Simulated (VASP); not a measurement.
# C in VASP: single point with PBE+D3(BJ)

Aim: the single point of C with PBE+D3(BJ).

All numbers are computed with VASP 6.6.1; they aren't measurements. Logs are shortened: lines on timing, memory, paths and dates and some standing lists are left out, and cuts for length are marked.

## (1) The cell of the first run

The cell holds a slab with vacuum, 4 atoms: a = 2.466 Å, b = 2.466 Å, c = 17.500 Å, α = 90.00°, β = 90.00°, γ = 120.00°.

## (2) Single point, PBE+D3(BJ) (layers slid over each other)

The input, INCAR:

```
SYSTEM = C
  PREC = Accurate
  ENCUT = 520
  EDIFF = 1E-6
  ISMEAR = 0
  SIGMA = 0.1
  LREAL = .False.
  LASPH = .True.
  NELM = 120
  ALGO = Normal
  ISIF = 2
  LWAVE = .False.
  LCHARG = .False.
  LDIPOL = .True.
  IDIPOL = 3
  DIPOL = 0.5 0.5 0.343
  GGA = PE
  IVDW = 12
  NBANDS = 16
  GGA_COMPAT = .False.
  NELMDL = -8
```

The input, KPOINTS:

```
Automatic mesh
0
Gamma
  15 15 1
  0 0 0
```

The input, POSCAR:

```
C
1.0
    2.4657005786      0.0000000000      0.0000000000
   -1.2328502893      2.1353593392      0.0000000000
    0.0000000000      0.0000000000     17.5000000000
C
4
Direct
    0.3333333333      0.6666666667      0.2571428571
    0.6666666667      0.3333333333      0.2571428571
    0.3333333333      1.1666666667      0.4291428571
    0.6666666667      0.8333333333      0.4291428571
```

Potentials or basis: VASP PAW PBE potentials, release 64 (C).

Run with:

```
$ cat potpaw_PBE.64/C/POTCAR > POTCAR
$ mpirun -np 1 vasp_std > vasp.out
```

OUTCAR:

```text
SYSTEM = C
   PREC = Accurate
   ENCUT = 520
   EDIFF = 1E-6
   ISMEAR = 0
   LREAL = .False.
   LASPH = .True.
   NELM = 120
   ISIF = 2
   GGA = PE
   IVDW = 12
   NELMDL = -8
 IVDW          = 12

 ion  position               nearest neighbor table
   1  0.333  0.667  0.257-   2 1.42   2 1.42   2 1.42
   2  0.667  0.333  0.257-   1 1.42   1 1.42   1 1.42
   3  0.333  0.167  0.429-   4 1.42   4 1.42   4 1.42
   4  0.667  0.833  0.429-   3 1.42   3 1.42   3 1.42

  LATTYP: Found a hexagonal cell.
 ALAT       =     2.4657005786
 C/A-ratio  =     7.0973743332

  Lattice vectors:

 A1 = (   2.4657005786,   0.0000000000,   0.0000000000)
 A2 = (  -1.2328502893,   2.1353593392,   0.0000000000)
 A3 = (   0.0000000000,   0.0000000000,  17.5000000000)

Analysis of symmetry for initial positions (statically):
=====================================================================
 Subroutine PRICEL returns:
 Original cell was already a primitive cell.

 Routine SETGRP: Setting up the symmetry group for a
 hexagonal supercell.

 Subroutine GETGRP returns: Found  8 space group operations
 (whereof  4 operations were pure point group operations)
 out of a pool of 24 trial point group operations.

The static configuration has the point symmetry C_2v.
 The point group associated with its full space group is D_2h.

Analysis of symmetry for dynamics (positions and initial velocities):
=====================================================================
 Subroutine PRICEL returns:
 Original cell was already a primitive cell.

 Routine SETGRP: Setting up the symmetry group for a
 hexagonal supercell.

 Subroutine GETGRP returns: Found  8 space group operations
 (whereof  4 operations were pure point group operations)
 out of a pool of 24 trial point group operations.

The dynamic configuration has the point symmetry C_2v.
 The point group associated with its full space group is D_2h.

 Subroutine INISYM returns: Found  8 space group operations
 (whereof  4 operations are pure point group operations),
 and found     1 'primitive' translations

----------------------------------------------------------------------------------------

                                     Primitive cell

  volume of cell :      92.1402

  direct lattice vectors                    reciprocal lattice vectors
     2.465700579  0.000000000  0.000000000     0.405564248  0.234152628  0.000000000
    -1.232850289  2.135359339  0.000000000     0.000000000  0.468305255  0.000000000
     0.000000000  0.000000000 17.500000000     0.000000000  0.000000000  0.057142857

  length of vectors
     2.465700579  2.465700579 17.500000000     0.468305255  0.468305255  0.057142857

  position of ions in fractional coordinates (direct lattice)
     0.333333333  0.666666667  0.257142857
     0.666666667  0.333333333  0.257142857
     0.333333333  0.166666667  0.429142857
     0.666666667  0.833333333  0.429142857

  ion indices of the primitive-cell ions
   primitive index   ion index
                 1           1
                 2           2
                 3           3
                 4           4

----------------------------------------------------------------------------------------

 KPOINTS: Automatic mesh

Automatic generation of k-mesh.
 Grid dimensions read from file:
 generate k-points for:   15   15    1

 Generating k-lattice:

  Cartesian coordinates                     Fractional coordinates (reciprocal lattice)
     0.027037617  0.015610175  0.000000000     0.066666667  0.000000000  0.000000000
     0.000000000  0.031220350  0.000000000     0.000000000  0.066666667  0.000000000
     0.000000000  0.000000000  0.057142857     0.000000000  0.000000000  1.000000000

  Length of vectors
     0.031220350  0.031220350  0.057142857

  Shift w.r.t. Gamma in fractional coordinates (k-lattice)
     0.000000000  0.000000000  0.000000000

 Subroutine IBZKPT returns following result:
 ===========================================

 Found     64 irreducible k-points:

 Following reciprocal coordinates:
            Coordinates               Weight
  0.000000  0.000000  0.000000      1.000000
  0.066667  0.000000  0.000000      2.000000
  0.000000  0.066667  0.000000      4.000000
  0.133333 -0.000000  0.000000      2.000000
  0.000000  0.133333  0.000000      4.000000
  0.200000  0.000000  0.000000      2.000000
[... 16 lines left out ...]
 -0.266667  0.200000  0.000000      4.000000
  0.266667  0.066667  0.000000      4.000000
 [... further k-points ...]
   k-points           NKPTS =     64   k-points in BZ     NKDIM =     64   number of bands    NBANDS=     16
   number of dos      NEDOS =    301   number of ions     NIONS =      4
   total plane-waves  NPLWV =  45360
   dimension x,y,z NGX =    18 NGY =   18 NGZ =  140
   dimension x,y,z NGXF=    36 NGYF=   36 NGZF=  280
   ions per type =               4
   NGX,Y,Z   is equivalent  to a cutoff of  12.14, 12.14, 13.30 a.u.
   NGXF,Y,Z  is equivalent  to a cutoff of  24.27, 24.27, 26.60 a.u.
 SYSTEM =  C
   PREC   = accura    normal or accurate (medium, high low for compatibility)
   ISTART =      0    job   : 0-new  1-cont  2-samecut
   ICHARG =      2    charge: 1-file 2-atom 10-const
   ISPIN  =      1    spin polarized calculation?
   LNONCOLLINEAR =      F non collinear calculations
   LSORBIT =      F    spin-orbit coupling
   LASPH  =      T    aspherical Exc in radial PAW
   ENCUT  =  520.0 eV  38.22 Ry    6.18 a.u.   4.58  4.58 32.54*2*pi/ulx,y,z
   NELM   =    120;   NELMIN=  2; NELMDL= -8     # of ELM steps
   EDIFF  = 0.1E-05   stopping-criterion for ELM
   LREAL  =      F    real-space projection
[... 7 lines left out ...]
   TEBEG  =    0.0;   TEEND  =   0.0 temperature during run
   PSTRESS=    0.0 pullay stress
   NELECT =      16.0000    total number of electrons
   NUPDOWN=      -1.0000    fix difference up-down
   EMIN   =  10.00;   EMAX   =-10.00  energy-range for DOS
   EFERMI =   0.00;   METHOD = LEGACY
   ISMEAR =     0;   SIGMA  =   0.10  broadening in eV -4-tet -1-fermi 0-gaus
   EFERMI_NEDOS =   21; number of points for ismear=-14 and -15
   IALGO  =     38    algorithm
   IMIX   =      4    mixing-type and parameters
     AMIX     =   0.40;   BMIX     =  1.00
     AMIX_MAG =   1.60;   BMIX_MAG =  1.00
  volume/ion in A,a.u.               =      23.04       155.45
  Fermi-wavevector in a.u.,A,eV,Ry     =   0.913338  1.725959 11.349803  0.834187
  Thomas-Fermi vector in A             =   2.037838
   LORBIT       =      0    0 simple, 1 ext, 2 COOP (PROOUT), +10 PAW based schemes
   GGA     = PE    functional components
   LHFCALC =     F    Hartree Fock is set to
   AEXX    =    0.0000 exact exchange contribution
   IVDW    =    12    specifies the selected vdW correction
   LEPSILON=     F    determine dielectric tensor
   LRPA    =     F    only Hartree local field effects (RPA)
 non-spin polarized calculation
 Gauss-broadening in eV      SIGMA  =   0.10
  energy-cutoff  :      520.00
  volume of cell :       92.14
 maximum number of plane-waves:      2521
   NGX =  9   NGY =  9   NGZ = 65

 dipolmoment           0.000000      0.000000      0.000003 electrons x Angstroem

 number of electron      15.9999997 magnetization

 dipolmoment           0.000000      0.000000     -0.000000 electrons x Angstroem

 Free energy of the ion-electron system (eV)
  ---------------------------------------------------
  ext. energy  EPLUGINS =         0.00000000
  ---------------------------------------------------
  free energy    TOTEN  =       -36.79075571 eV

  energy without entropy =      -36.79073953  energy(sigma->0) =      -36.79074762

 E-fermi :  -0.8985     XC(G=0):  -4.3603

 val. band max:       -1.1016328507   @ k =   0.3333   0.3333   0.0000
 cond. band min:      -0.6953578186   @ k =   0.3333   0.3333   0.0000
 fundamental gap:      0.4062750321
 Fermi energy:        -0.8984953570

 k-point     1 :       0.0000    0.0000    0.0000
  band No.  band energies     occupation
      1     -20.5515      2.00000
      2     -20.2177      2.00000
      3      -9.2439      2.00000
      4      -7.6309      2.00000
      5      -3.9155      2.00000
      6      -3.8990      2.00000
[... 8 lines left out ...]
     15       7.4325      0.00000
     16       7.4740      0.00000

 k-point     2 :       0.0667    0.0000    0.0000
  band No.  band energies     occupation
      1     -20.4454      2.00000
      2     -20.1135      2.00000
      3      -9.1165      2.00000
      4      -7.5087      2.00000
      5      -4.3298      2.00000
      6      -4.2999      2.00000
[... 8 lines left out ...]
     15       7.5098      0.00000
     16       7.8473      0.00000

 k-point     3 :       0.0000    0.0667    0.0000
  band No.  band energies     occupation
      1     -20.4454      2.00000
      2     -20.1135      2.00000
      3      -9.1162      2.00000
      4      -7.5091      2.00000
      5      -4.3381      2.00000
      6      -4.2921      2.00000
[... 8 lines left out ...]
     15       7.5469      0.00000
     16       7.9077      0.00000

 k-point     4 :       0.1333   -0.0000    0.0000
  band No.  band energies     occupation
      1     -20.1280      2.00000
      2     -19.8014      2.00000
      3      -8.7363      2.00000
      4      -7.1444      2.00000
      5      -5.4728      2.00000
      6      -5.4140      2.00000
[... 8 lines left out ...]
     15       7.6003      0.00000
     16       9.0917      0.00000
[... 324 lines left out ...]
 k-point    22 :      -0.0667    0.2667    0.0000
  band No.  band energies     occupation
      1     -19.1821      2.00000
      2     -18.8730      2.00000
      3      -7.9319      2.00000
      4      -7.8077      2.00000
      5      -7.6058      2.00000
      6      -6.0923      2.00000
[... 8 lines left out ...]
     15       7.6303      0.00000
     16       7.6904      0.00000

 k-point    23 :      -0.2667    0.2000    0.0000
  band No.  band energies     occupation
      1     -19.1823      2.00000
      2     -18.8727      2.00000
      3      -7.9218      2.00000
      4      -7.8198      2.00000
      5      -7.6078      2.00000
      6      -6.0849      2.00000
[... 8 lines left out ...]
     15       7.6322      0.00000
     16       7.7158      0.00000

 k-point    24 :       0.2667    0.0667    0.0000
  band No.  band energies     occupation
      1     -18.3530      2.00000
      2     -18.0564      2.00000
      3      -9.6568      2.00000
      4      -9.5195      2.00000
      5      -6.7343      2.00000
      6      -6.6563      2.00000
[... 8 lines left out ...]
     15       7.6024      0.00000
     16       8.6218      0.00000

 [... further k-points ...]

------------------------ aborting loop because EDIFF is reached ----------------------------------------

 vacuum level on the upper side and lower side of the slab       (xc-potential included)        -0.153        -0.153

 Edisp (eV)   -0.51517

 E8    (eV) :    -0.1559

  FORCE on cell =-STRESS in cart. coord.  units (eV):
  Direction    XX          YY          ZZ          XY          YZ          ZX
  --------------------------------------------------------------------------------------
  -------------------------------------------------------------------------------------
  Total       0.00100     0.08731     0.83745    -0.07475     0.00000     0.00000
  in kB       0.01739     1.51822    14.56193    -1.29976     0.00000     0.00000
  external pressure =        5.37 kB  Pullay stress =        0.00 kB

 VOLUME and BASIS-vectors are now :
 -----------------------------------------------------------------------------
  energy-cutoff  :      520.00
  volume of cell :       92.14
      direct lattice vectors                 reciprocal lattice vectors
     2.465700579  0.000000000  0.000000000     0.405564248  0.234152628  0.000000000
    -1.232850289  2.135359339  0.000000000     0.000000000  0.468305255  0.000000000
     0.000000000  0.000000000 17.500000000     0.000000000  0.000000000  0.057142857

 POSITION                                       TOTAL-FORCE (eV/Angst)
 -----------------------------------------------------------------------------------
     -0.00000      1.42357      4.50000         0.002543      0.001468     -0.143253
      1.23285      0.71179      4.50000        -0.002543     -0.001468     -0.143253
      0.61643      0.35589      7.51000         0.002543      0.001468      0.143253
      0.61643      1.77947      7.51000        -0.002543     -0.001468      0.143253
 -----------------------------------------------------------------------------------
    total drift:                                0.000000      0.000000     -0.000008

  FREE ENERGIE OF THE ION-ELECTRON SYSTEM (eV)
  ---------------------------------------------------
  free  energy   TOTEN  =       -37.3059227162 eV

  energy  without entropy=      -37.3059065282  energy(sigma->0) =      -37.30591462

 vacuum level on the upper side and lower side of the slab         3.372         3.371
```

Run time: 4 min. Hardware: 1 thread of Intel Xeon 8481C, shared host; peak memory 0.24 GiB.

What came out:

* Free energy: -37.3059 eV
* Largest force: 0.143 eV/Å
* Dispersion energy per atom: -0.129 eV

Forces on the atoms (eV/Å):
```
C    0.003  0.001 -0.143
C   -0.003 -0.001 -0.143
C    0.003  0.001  0.143
C   -0.003 -0.001  0.143
```

Caveat: the cell differs from its parent crystal (layers slid over each other).
